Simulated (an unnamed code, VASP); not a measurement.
## One calculation of CuI, two programs

Contents of POSCAR:

```
CuI
1.0
    0.0000000000      3.0120429050      3.0120429050
    3.0120429050      0.0000000000      3.0120429050
    3.0120429050      3.0120429050      0.0000000000
Cu I
1 1
Direct
    0.2500000000      0.2500000000      0.2500000000
    0.0000000000      0.0000000000      0.0000000000
```

INCAR.step1

```
SYSTEM = CuI
PREC = Accurate
ENCUT = 520
EDIFF = 1E-5
ISMEAR = 0
SIGMA = 0.01
LREAL = .False.
LASPH = .True.
NELM = 100
ALGO = Normal
ISIF = 2
LWAVE = .True.
GGA = PE
NBANDS = 16
```

Contents of INCAR.step2:

```
SYSTEM = CuI
PREC = Accurate
ENCUT = 520
EDIFF = 1E-7
ISMEAR = 0
SIGMA = 0.01
LREAL = .False.
LASPH = .True.
NELM = 100
ALGO = Normal
ISIF = 2
LWAVE = .False.
LCHARG = .True.
GGA = PE
LHFCALC = .True.
AEXX = 0.4
HFSCREEN = 0.1
PRECFOCK = Normal
LELF = .True.
LVHAR = .True.
ISTART = 1
NBANDS = 16
```

The input KPOINTS:

```
regular mesh
0
Gamma
  4 4 4
  0 0 0
```

Input for the unnamed code:

```yaml
crystal:
  lattice:
    - [0.0, 3.012042905, 3.012042905]
    - [3.012042905, 0.0, 3.012042905]
    - [3.012042905, 3.012042905, 0.0]
  atoms:
    - { symbol: Cu, position: [0.25, 0.25, 0.25] }
    - { symbol: I, position: [0.0, 0.0, 0.0] }
kpoints:
  mp_grid: { grid: [4, 4, 4] }
hamiltonian:
  xc: { exchange: pbe, correlation: pbe, exx: { coeff: 0.4, omega: 0.1 } }
scf:
  occupations: { method: fixed }
  n_extra_bands: 4
output:
  forces: true
  stress: true
  eigenvalues: true
```

Alike in both runs: task single point; functional PBE-based screened hybrid with a share of 0.4 of exact exchange and HFSCREEN = 0.1; k mesh 4 × 4 × 4; no spin polarisation.

|  | VASP | unnamed code |
| --- | --- | --- |
| version | VASP 6.6.1 | unnamed code |
| potentials or method | VASP PAW PBE potentials, release 64 (Cu, I) | plane waves |
| plane-wave cutoff (eV) | 520 | 420 |
| occupations | gaussian, width 0.01 eV | fixed |
| valence electrons in the cell | 18 | 36 |

|  | VASP | unnamed code | unnamed code less VASP |
| --- | --- | --- | --- |
| gap on the k mesh at the Fermi level (eV) | 4.06 | 4.12 | +0.068 |
| pressure (GPa) | 1.4 | 1.8 | +0.39 |

VASP's potentials were made for PBE, not for PBE-based screened hybrid. VASP's potentials hold 18 valence electrons a cell and the unnamed code's 36, so a difference there can come from the potentials and not from the codes. The unnamed code's warnings: stress exchange threshold loose, stress scf threshold loose.

The k mesh is coarse, so the values compare programs but aren't converged. Spin-orbit coupling is off throughout.

Time and hardware:

|  | unnamed code | VASP |
| --- | --- | --- |
| wall time | 15 s | not given |
| run on | 4 threads | 1 core |
| processor | Arm Neoverse N1 | Intel Xeon Platinum 8259CL (Skylake/Cascade Lake) |
| launch command | `dft run input.yaml --threads 4 --pin off --max-ram 3686MiB --backend cpu --events-out ev --progress --plain --runs-dir out` | `mpirun -np 1 vasp_std > vasp.out` |

Each time is that of a single run on a host shared with other jobs, which can slow it. A time includes anything else that the run computed. The unnamed code was a development build.
